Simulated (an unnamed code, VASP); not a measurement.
## TeS2: VASP beside the unnamed code

```
CELL_PARAMETERS angstrom
0.00000 3.26275 3.26275
3.26275 0.00000 3.26275
3.26275 3.26275 0.00000
ATOMIC_POSITIONS crystal
Te 0.00000 0.00000 0.00000
S 0.25000 0.25000 0.25000
S 0.75000 0.75000 0.75000
```

Alike in both runs: functional r2SCAN; k mesh 12 × 12 × 12; occupations gaussian, width 0.1 eV; no spin polarisation.

The unnamed code relaxed the structure, and its values are those at the end. VASP's run is a single point on that final structure, the one shown.

```csv
,VASP,unnamed code
version,VASP 6.6.1,unnamed code
potentials or method,"VASP PAW PBE potentials, release 64 (Te, S)","scalar-relativistic, plane waves, PAW"
plane-wave cutoff (eV),520,500
valence electrons in the cell,18,28
```

VASP gave:

- gap on the k mesh at the Fermi level (eV): none
- pressure (GPa): -0.2

Question: Which values does the unnamed code return?

Answer: gap on the k mesh at the Fermi level (eV): none; pressure (GPa): 0.0.

VASP's potentials were made for PBE, not for r2SCAN. A gap of «none» marks a metal or a gap that the smearing closes. VASP's potentials hold 18 valence electrons a cell and the unnamed code's 28, so a difference there can come from the potentials and not from the codes.

Spin-orbit coupling is off throughout.

Run times:

|  | VASP | unnamed code |
| --- | --- | --- |
| wall time | not given | 76 s |
| run on | 1 core | 1 thread |
| processor | Intel Xeon 6975P-C (Granite Rapids) | Arm Neoverse V1 |
| launch command | `mpirun -np 1 vasp_std > vasp.out` | `dft run input.yaml --threads 1 --pin off --max-ram 2560MiB --backend cpu --events-out ev --progress --plain --runs-dir out` |

Each run was timed once on a host shared with other jobs, which can slow it. The unnamed code's time covers its whole relaxation, of 5 steps. The unnamed code was a development build. These times show the scale of the cost.
